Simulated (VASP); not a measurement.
# PbSe2 (R-3m) in VASP: notebook

Aim: see how the results for PbSe2 move with the level of theory and the settings. Levels: PBE, r2SCAN. Tasks: single point.

Everything below comes from runs of VASP 6.6.1. Logs are shortened: lines on timing, memory, paths and dates and some standing lists are left out, and cuts for length are marked.

### Step 1. The cell of the first run

It takes space group R-3m (No. 166, trigonal). The conventional cell has a = 4.030 Å, b = 4.030 Å, c = 17.141 Å, α = 90.00°, β = 90.00°, γ = 120.00°. Pb (site symmetry -3m) has 6 Se at 2.86 Å within 3.8 Å. Within 3.8 Å of Se (site symmetry 3m) lie 3 Pb at 2.86 Å and 3 Se at 3.33 Å.

### Step 2. Single point, PBE

Contents of INCAR:

```
PREC = Accurate
ENCUT = 500
EDIFF = 1E-6
ISMEAR = -1
SIGMA = 0.5
LREAL = False
LASPH = True
NELM = 120
ALGO = Normal
ISIF = 2
LWAVE = False
LCHARG = True
GGA = PE
LELF = True
LVHAR = True
NBANDS = 20
GGA_COMPAT = False
```

Contents of KPOINTS:

```
Automatic mesh
0
Gamma
  6 6 6
```

Contents of POSCAR:

```
PbSe2
1.0
    2.0150468078      1.1633878169      5.7137171036
   -2.0150468078      1.1633878169      5.7137171036
    0.0000000000     -2.3267756338      5.7137171036
Pb Se
1 2
Direct
    0.0000000000      0.0000000000      0.0000000000
    0.2362761235      0.2362761235      0.2362761235
    0.7637238765      0.7637238765      0.7637238765
```

Potentials or basis: VASP PAW PBE potentials, release 64 (Pb_d, Se).

Started as:

```console
cat potpaw_PBE.64/Pb_d/POTCAR potpaw_PBE.64/Se/POTCAR > POTCAR
mpirun -np 1 vasp_std > vasp.out
```

OUTCAR:

```text
PREC = Accurate
   ENCUT = 500
   EDIFF = 1E-6
   ISMEAR = -1
   LREAL = False
   LASPH = True
   NELM = 120
   ISIF = 2
   GGA = PE

 ion  position               nearest neighbor table
   1  0.000  0.000  0.000-   3 2.86   2 2.86   3 2.86   3 2.86   2 2.86   2 2.86
   2  0.236  0.236  0.236-   1 2.86   1 2.86   1 2.86
   3  0.764  0.764  0.764-   1 2.86   1 2.86   1 2.86

  LATTYP: Found a trigonal (rhomboedric) cell.
 ALAT       =     6.1693150341
 COS(alpha) =     0.7866334291

  Lattice vectors:

 A1 = (   2.0150468078,   1.1633878169,   5.7137171036)
 A2 = (  -2.0150468078,   1.1633878169,   5.7137171036)
 A3 = (   0.0000000000,  -2.3267756338,   5.7137171036)

Analysis of symmetry for initial positions (statically):
=====================================================================
 Subroutine PRICEL returns:
 Original cell was already a primitive cell.

 Routine SETGRP: Setting up the symmetry group for a
 trigonal (rhombohedral) supercell.

 Subroutine GETGRP returns: Found 12 space group operations
 (whereof 12 operations were pure point group operations)
 out of a pool of 12 trial point group operations.

The static configuration has the point symmetry D_3d.

Analysis of symmetry for dynamics (positions and initial velocities):
=====================================================================
 Subroutine PRICEL returns:
 Original cell was already a primitive cell.

 Routine SETGRP: Setting up the symmetry group for a
 trigonal (rhombohedral) supercell.

 Subroutine GETGRP returns: Found 12 space group operations
 (whereof 12 operations were pure point group operations)
 out of a pool of 12 trial point group operations.

The dynamic configuration has the point symmetry D_3d.

 Subroutine INISYM returns: Found 12 space group operations
 (whereof 12 operations are pure point group operations),
 and found     1 'primitive' translations

----------------------------------------------------------------------------------------

                                     Primitive cell

  volume of cell :      80.3673

  direct lattice vectors                    reciprocal lattice vectors
     2.015046808  1.163387817  5.713717104     0.248133194  0.143259766  0.058339138
[... 78 lines left out ...]
 SYSTEM =  unknown system
   PREC   = accura    normal or accurate (medium, high low for compatibility)
   ISTART =      0    job   : 0-new  1-cont  2-samecut
   ICHARG =      2    charge: 1-file 2-atom 10-const
   ISPIN  =      1    spin polarized calculation?
   LNONCOLLINEAR =      F non collinear calculations
   LSORBIT =      F    spin-orbit coupling
   LASPH  =      T    aspherical Exc in radial PAW
   ENCUT  =  500.0 eV  36.75 Ry    6.06 a.u.  11.25 11.25 11.25*2*pi/ulx,y,z
   NELM   =    120;   NELMIN=  2; NELMDL= -5     # of ELM steps
   EDIFF  = 0.1E-05   stopping-criterion for ELM
   LREAL  =      F    real-space projection
   EDIFFG = 0.1E-04   stopping-criterion for IOM
   NSW    =      0    number of steps for IOM
   IBRION =     -1    ionic relax: 0-MD 1-quasi-New 2-CG
   NFREE  =      0    steps in history (QN), initial steepest desc. (CG)
   ISIF   =      2    stress and relaxation
   ISYM   =      2    0-nonsym 1-usesym 2-fastsym
   POTIM  = 0.5000    time-step for ionic-motion
   TEBEG  =    0.0;   TEEND  =   0.0 temperature during run
   PSTRESS=    0.0 pullay stress
   NELECT =      26.0000    total number of electrons
   NUPDOWN=      -1.0000    fix difference up-down
   EMIN   =  10.00;   EMAX   =-10.00  energy-range for DOS
   EFERMI =   0.00;   METHOD = LEGACY
   ISMEAR =    -1;   SIGMA  =   0.50  broadening in eV -4-tet -1-fermi 0-gaus
   EFERMI_NEDOS =   21; number of points for ismear=-14 and -15
   IALGO  =     38    algorithm
   IMIX   =      4    mixing-type and parameters
     AMIX     =   0.40;   BMIX     =  1.00
     AMIX_MAG =   1.60;   BMIX_MAG =  1.00
  volume/ion in A,a.u.               =      26.79       180.78
  Fermi-wavevector in a.u.,A,eV,Ry     =   1.123844  2.123757 17.184506  1.263026
  Thomas-Fermi vector in A             =   2.260513
   LORBIT       =      0    0 simple, 1 ext, 2 COOP (PROOUT), +10 PAW based schemes
   GGA     = PE    functional components
   LHFCALC =     F    Hartree Fock is set to
   AEXX    =    0.0000 exact exchange contribution
   IVDW    =     0    specifies the selected vdW correction
   LEPSILON=     F    determine dielectric tensor
   LRPA    =     F    only Hartree local field effects (RPA)
 non-spin polarized calculation
  energy-cutoff  :      500.00
  volume of cell :       80.37
 maximum number of plane-waves:      2061
 NGX is ok and might be reduce to    48
   NGX = 23   NGY = 23   NGZ = 23

 number of electron      26.0000001 magnetization

 Free energy of the ion-electron system (eV)
  ---------------------------------------------------
  ext. energy  EPLUGINS =         0.00000000
  ---------------------------------------------------
  free energy    TOTEN  =       -11.43309661 eV

  energy without entropy =      -10.00563732  energy(sigma->0) =      -10.71936697

 E-fermi :   4.4052     XC(G=0):  -9.5706

 val. band max:        4.3962736027   @ k =   0.3333   0.3333  -0.0000
 cond. band min:       4.4224572441   @ k =  -0.1667   0.1667   0.0000
 fundamental gap:      0.0261836414
 Fermi energy:         4.4051808772

 k-point     1 :       0.0000    0.0000    0.0000
  band No.  band energies     occupation
      1     -12.2715      2.00000
      2     -12.2715      2.00000
      3     -12.2257      2.00000
      4     -12.1923      2.00000
      5     -12.1923      2.00000
      6      -9.6434      2.00000
[... 541 lines left out ...]
     19      12.8372      0.00000
     20      14.3936      0.00000

 [... further k-points ...]
[... 5 lines left out ...]
  --------------------------------------------------------------------------------------
  -------------------------------------------------------------------------------------
  Total        2.6228522      2.6228522      2.6501748     -0.0000000      0.0000000     -0.0000000
  in kB       52.2883298     52.2883298     52.8330233     -0.0000000      0.0000000     -0.0000000
  external PRESSURE =      52.4698943 kB  Pullay stress =       0.0000000 kB

 VOLUME and BASIS-vectors are now :
 -----------------------------------------------------------------------------
  energy-cutoff  :      500.00
  volume of cell :       80.37
      direct lattice vectors                 reciprocal lattice vectors
     2.015046808  1.163387817  5.713717104     0.248133194  0.143259766  0.058339138
    -2.015046808  1.163387817  5.713717104    -0.248133194  0.143259766  0.058339138
     0.000000000 -2.326775634  5.713717104     0.000000000 -0.286519532  0.058339138

 POSITION                                       TOTAL-FORCE (eV/Angst)
 -----------------------------------------------------------------------------------
      0.00000      0.00000      0.00000        -0.000000      0.000000      0.000000
      0.00000      0.00000      4.05004         0.000000      0.000000     -0.598262
      0.00000      0.00000     13.09111         0.000000     -0.000000      0.598262
 -----------------------------------------------------------------------------------
    total drift:                               -0.000000     -0.000000     -0.000000

  FREE ENERGIE OF THE ION-ELECTRON SYSTEM (eV)
  ---------------------------------------------------
  free  energy   TOTEN  =       -11.4330966128 eV

  energy  without entropy=      -10.0056373210  energy(sigma->0) =      -10.71936697
```

OSZICAR:

```text
N       E                     dE             d eps       ncg     rms          rms(c)
DAV:   1     0.217702766632E+03    0.21770E+03   -0.11654E+04  1280   0.123E+03
DAV:   2     0.805221238282E+01   -0.20965E+03   -0.20257E+03  1356   0.321E+02
DAV:   3    -0.109680179832E+02   -0.19020E+02   -0.18575E+02  1728   0.103E+02
DAV:   4    -0.115509613583E+02   -0.58294E+00   -0.57959E+00  1476   0.191E+01
DAV:   5    -0.115699382624E+02   -0.18977E-01   -0.18973E-01  1732   0.375E+00    0.356E+00
DAV:   6    -0.114351794609E+02    0.13476E+00   -0.31974E-01  1992   0.604E+00    0.225E+00
DAV:   7    -0.114316160621E+02    0.35634E-02   -0.81671E-02  1596   0.185E+00    0.841E-01
DAV:   8    -0.114328147074E+02   -0.11986E-02   -0.75848E-03  1536   0.931E-01    0.146E-01
DAV:   9    -0.114330745423E+02   -0.25983E-03   -0.83636E-04  1468   0.220E-01    0.539E-02
DAV:  10    -0.114330820059E+02   -0.74636E-05   -0.77098E-05  1500   0.606E-02    0.189E-02
DAV:  11    -0.114330970231E+02   -0.15017E-04   -0.23049E-05  1408   0.374E-02    0.115E-02
DAV:  12    -0.114330966128E+02    0.41031E-06   -0.22853E-06  1312   0.156E-02
   1 F= -.11433097E+02 E0= -.10719367E+02  d E =-.142746E+01
```

stdout:

```text
POSCAR found type information on POSCAR PbSe
 POSCAR found :  2 types and       3 ions
 scaLAPACK will be used
 LDA part: xc-table for (Slater+PW92), standard interpolation
 POSCAR, INCAR and KPOINTS ok, starting setup
 FFT: planning ... GRIDC
 FFT: planning ... GRID_SOFT
 FFT: planning ... GRID
 WAVECAR not read
 entering main loop
```

Run time: 79 s. Hardware: 1 thread of Intel Xeon 8481C, shared host; peak memory 0.34 GiB.

What came out:

| Item | Value |
| --- | --- |
| Free energy | -11.4331 eV |
| Pressure | 5.2 GPa |
| Largest force | 0.598 eV/Å |
| Band gap on the k mesh | zero (bands 13 and 14 overlap by 0.62 eV) |

Forces in eV/Å, atoms in the order of the input:
```
Pb   0.000  0.000  0.000
Se   0.000  0.000 -0.598
Se   0.000  0.000  0.598
```

Levels at points of the mesh, in eV from the Fermi level:
| k point | band 9 | band 10 | band 11 | band 12 | band 13 | band 14 | band 15 | band 16 | band 17 | band 18 |
| --- | --- | --- | --- | --- | --- | --- | --- | --- | --- | --- |
| (0.00, 0.00, 0.00) | -1.10 | -1.10 | -0.92 | -0.90 | -0.90 | -0.52 | 2.71 | 3.79 | 3.79 | 7.60 |
| (0.50, 0.00, 0.00) | -4.30 | -3.10 | -2.39 | -2.22 | -1.61 | 0.50 | 3.25 | 5.58 | 5.58 | 6.91 |
| (0.50, 0.50, 0.00) | -4.92 | -2.93 | -1.85 | -1.47 | -0.34 | -0.07 | 2.81 | 4.20 | 4.95 | 5.57 |
| (0.50, 0.50, 0.50) | -2.67 | -1.54 | -1.54 | -0.46 | -0.46 | 1.63 | 2.53 | 4.13 | 4.13 | 6.19 |

Caveat: the cell stands under pressure; so wide a smearing shifts energies and pressures; semilocal functionals underestimate gaps, and a narrow one can read as zero; spin-orbit coupling is left out, which moves the levels of the heavy elements.

### Step 3. Single point, r2SCAN

POSCAR is that of step 2.

Contents of INCAR.step1:

```
SYSTEM = PbSe2
  ALGO = Normal
  EDIFF = 1E-5
  ENCUT = 550
  GGA = PE
  GGA_COMPAT = .False.
  ISMEAR = -1
  LASPH = .True.
  LCHARG = .False.
  LREAL = .False.
  LWAVE = .True.
  NBANDS = 20
  NELM = 120
  PREC = Accurate
  SIGMA = 0.02
```

Contents of INCAR.step2:

```
SYSTEM = PbSe2
  ALGO = Normal
  EDIFF = 1E-6
  ENCUT = 550
  GGA_COMPAT = .False.
  ISIF = 2
  ISMEAR = -1
  ISTART = 1
  LASPH = .True.
  LCHARG = .False.
  LMIXTAU = .True.
  LREAL = .False.
  LWAVE = .False.
  METAGGA = R2SCAN
  NBANDS = 20
  NELM = 120
  PREC = Accurate
  SIGMA = 0.02
```

Contents of KPOINTS:

```
k-points
0
Gamma
  6 6 6
  0 0 0
```

Potentials or basis: VASP PAW PBE potentials, release 64 (Pb_d, Se).

Started as:

```console
cat potpaw_PBE.64/Pb_d/POTCAR potpaw_PBE.64/Se/POTCAR > POTCAR
cp INCAR.step1 INCAR
mpirun -np 1 vasp_std > vasp.out
cp INCAR.step2 INCAR
mpirun -np 1 vasp_std > vasp.out
```

OUTCAR:

```text
SYSTEM = PbSe2
   EDIFF = 1E-6
   ENCUT = 550
   ISIF = 2
   ISMEAR = -1
   ISTART = 1
   LASPH = .True.
   LREAL = .False.
   METAGGA = R2SCAN
   NELM = 120
   PREC = Accurate

 ion  position               nearest neighbor table
   1  0.000  0.000  0.000-   3 2.86   2 2.86   3 2.86   3 2.86   2 2.86   2 2.86
   2  0.236  0.236  0.236-   1 2.86   1 2.86   1 2.86
   3  0.764  0.764  0.764-   1 2.86   1 2.86   1 2.86

  LATTYP: Found a trigonal (rhomboedric) cell.
 ALAT       =     6.1693150341
 COS(alpha) =     0.7866334291

  Lattice vectors:

 A1 = (   2.0150468078,   1.1633878169,   5.7137171036)
 A2 = (  -2.0150468078,   1.1633878169,   5.7137171036)
 A3 = (   0.0000000000,  -2.3267756338,   5.7137171036)

Analysis of symmetry for initial positions (statically):
=====================================================================
 Subroutine PRICEL returns:
 Original cell was already a primitive cell.

 Routine SETGRP: Setting up the symmetry group for a
 trigonal (rhombohedral) supercell.

[... 156 lines left out ...]

 number of electron      26.0000001 magnetization

 Free energy of the ion-electron system (eV)
  ---------------------------------------------------
  ext. energy  EPLUGINS =         0.00000000
  ---------------------------------------------------
  free energy    TOTEN  =       -85.22290230 eV

  energy without entropy =      -85.22179365  energy(sigma->0) =      -85.22234798

 E-fermi :   3.9407     XC(G=0): -10.1007

 val. band max:        3.8925664857   @ k =  -0.1667   0.3333   0.1667
 cond. band min:       4.0203129125   @ k =  -0.3333   0.5000   0.1667
 fundamental gap:      0.1277464269
 Fermi energy:         3.9406843923

 k-point     1 :       0.0000    0.0000    0.0000
  band No.  band energies     occupation
      1     -13.2271      2.00000
      2     -13.2271      2.00000
      3     -13.1704      2.00000
      4     -13.1395      2.00000
      5     -13.1395      2.00000
      6     -10.4081      2.00000
[... 541 lines left out ...]
     19      13.1963      0.00000
     20      14.8229      0.00000

 [... further k-points ...]
[... 5 lines left out ...]
  --------------------------------------------------------------------------------------
  -------------------------------------------------------------------------------------
  Total        0.5550668      0.5550668      0.4985539      0.0000000      0.0000000      0.0000000
  in kB       11.0656313     11.0656313      9.9390085      0.0000000      0.0000000      0.0000000
  external PRESSURE =      10.6900904 kB  Pullay stress =       0.0000000 kB

 VOLUME and BASIS-vectors are now :
 -----------------------------------------------------------------------------
  energy-cutoff  :      550.00
  volume of cell :       80.37
      direct lattice vectors                 reciprocal lattice vectors
     2.015046808  1.163387817  5.713717104     0.248133194  0.143259766  0.058339138
    -2.015046808  1.163387817  5.713717104    -0.248133194  0.143259766  0.058339138
     0.000000000 -2.326775634  5.713717104     0.000000000 -0.286519532  0.058339138

 POSITION                                       TOTAL-FORCE (eV/Angst)
 -----------------------------------------------------------------------------------
      0.00000      0.00000      0.00000        -0.000000      0.000000      0.000000
      0.00000      0.00000      4.05004         0.000000     -0.000000      0.002912
      0.00000      0.00000     13.09111         0.000000      0.000000     -0.002912
 -----------------------------------------------------------------------------------
    total drift:                               -0.000000     -0.000000     -0.000000

  FREE ENERGIE OF THE ION-ELECTRON SYSTEM (eV)
  ---------------------------------------------------
  free  energy   TOTEN  =       -85.2229023032 eV

  energy  without entropy=      -85.2217936468  energy(sigma->0) =      -85.22234798
```

OUTCAR.step1:

```text
SYSTEM = PbSe2
   EDIFF = 1E-5
   ENCUT = 550
   GGA = PE
   ISMEAR = -1
   LASPH = .True.
[... 776 lines left out ...]
      0.00000      0.00000      0.00000         0.000000     -0.000000      0.000000
      0.00000      0.00000      4.05004         0.000000      0.000000     -0.321328
      0.00000      0.00000     13.09111         0.000000     -0.000000      0.321328
 -----------------------------------------------------------------------------------
    total drift:                               -0.000000     -0.000000     -0.000000

  FREE ENERGIE OF THE ION-ELECTRON SYSTEM (eV)
  ---------------------------------------------------
  free  energy   TOTEN  =       -10.6629513636 eV

  energy  without entropy=      -10.6598544377  energy(sigma->0) =      -10.66140290
```

Wall time 5.7 min (1 thread of Intel Xeon 8481C, shared host); peak memory 0.38 GiB.

What came out:

* Free energy: -85.2229 eV
* Pressure: 1.1 GPa
* Band gap on the k mesh: zero (bands 13 and 14 overlap by 0.54 eV)

Forces in eV/Å, atoms in the order of the input:
```
Pb   0.000  0.000  0.000
Se   0.000  0.000  0.003
Se   0.000  0.000 -0.003
```

Caveat: semilocal functionals underestimate gaps, and a narrow one can read as zero; the PAW data sets were made with another functional, which shifts forces and pressure a little; spin-orbit coupling is left out, which moves the levels of the heavy elements.

### Step 4. Single point, PBE

Contents of INCAR:

```
  PREC = Accurate
  ENCUT = 500
  EDIFF = 1E-6
  ISMEAR = 1
  SIGMA = 0.05
  LREAL = False
  LASPH = True
  NELM = 120
  ALGO = Normal
  ISIF = 2
  LWAVE = False
  LCHARG = False
  GGA = PE
  NBANDS = 20
  GGA_COMPAT = False
```

Contents of KPOINTS:

```
regular mesh
0
Gamma
  6 6 6
```

POSCAR is that of step 3.

Started as:

```console
cat potpaw_PBE.64/Pb_d/POTCAR potpaw_PBE.64/Se/POTCAR > POTCAR
mpirun -np 1 vasp_std > vasp.out
```

It took 66 s on 1 thread of Intel Xeon 8481C, shared host; peak memory 0.33 GiB.

It converged, with:

```yaml
Free_energy: -10.6615 eV
Pressure: 2.6 GPa
Largest_force: 0.306 eV/Å
Band_gap_on_the_k_mesh: zero (bands 13 and 14 overlap by 0.63 eV)
```

Forces in eV/Å, atoms in the order of the input:
```
Pb   0.000  0.000  0.000
Se   0.000  0.000 -0.306
Se   0.000  0.000  0.306
```

Stress tensor (GPa, compression positive):
```
2.72 0.00 0.00
0.00 2.72 0.00
0.00 0.00 2.32
```

Levels at points of the mesh, in eV from the Fermi level:
| k point | band 11 | band 12 | band 13 | band 14 | band 15 | band 16 |
| --- | --- | --- | --- | --- | --- | --- |
| (0.00, 0.00, 0.00) | -0.69 | -0.66 | -0.66 | -0.29 | 2.94 | 3.99 |
| (0.50, 0.00, 0.00) | -2.15 | -1.99 | -1.37 | 0.73 | 3.46 | 5.78 |
| (0.50, 0.50, 0.00) | -1.62 | -1.24 | -0.09 | 0.17 | 3.03 | 4.40 |
| (0.50, 0.50, 0.50) | -1.30 | -0.21 | -0.21 | 1.86 | 2.74 | 4.32 |

Caveat: semilocal functionals underestimate gaps, and a narrow one can read as zero; spin-orbit coupling is left out, which moves the levels of the heavy elements.

(Continued in part 2 of 2.)

The gap in the log of VASP goes by the Fermi energy; the results here count the filled bands.